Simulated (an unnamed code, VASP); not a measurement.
## One calculation of CeO2, two programs

```xyz
3
Lattice="0.0000 2.7187 2.7187 2.7187 0.0000 2.7187 2.7187 2.7187 0.0000" Properties=species:S:1:pos:R:3 pbc="T T T"
Ce    0.0000    0.0000    0.0000
O     1.3593    1.3593    1.3593
O     4.0780    4.0780    4.0780
```

Alike in both runs: task single point; functional r2SCAN; k mesh 8 × 8 × 8; occupations gaussian, width 0.05 eV; no spin polarisation.

|  | VASP | unnamed code |
| --- | --- | --- |
| version | VASP 6.6.1 | unnamed code |
| potentials or method | VASP PAW PBE potentials, release 64 (Ce, O) | scalar-relativistic, plane waves, PAW |
| plane-wave cutoff (eV) | 520 | 500 |
| valence electrons in the cell | 24 | 24 |

The unnamed code gave:

- gap on the k mesh at the Fermi level (eV): 2.20
- least direct gap on the mesh (eV): 2.33
- pressure (GPa): 0.0

**Question.** Which values does VASP return?

**Answer.** gap on the k mesh at the Fermi level (eV): 2.16; least direct gap on the mesh (eV): 2.29; pressure (GPa): -0.2.

VASP's potentials were made for PBE, not for r2SCAN. With one functional, cell and mesh, what is left measures potentials, basis and numerics.

Neither program's run includes spin-orbit coupling.

Cost of the runs:

|  | VASP | unnamed code |
| --- | --- | --- |
| wall time | not given | 9.5 s |
| run on | 1 core | 4 threads |
| processor | AMD EPYC 9R45 (Zen 5) | Arm Neoverse V2 |
| launch command | `mpirun -np 1 vasp_std > vasp.out` | `dft run input.yaml --threads 4 --pin off --max-ram 7168MiB --backend cpu --events-out ev --progress --plain --runs-dir out` |

Each time is that of a single run on a host shared with other jobs, which can slow it. A run may also have computed things that aren't shown. The unnamed code was a development build. These times show the scale of the cost.
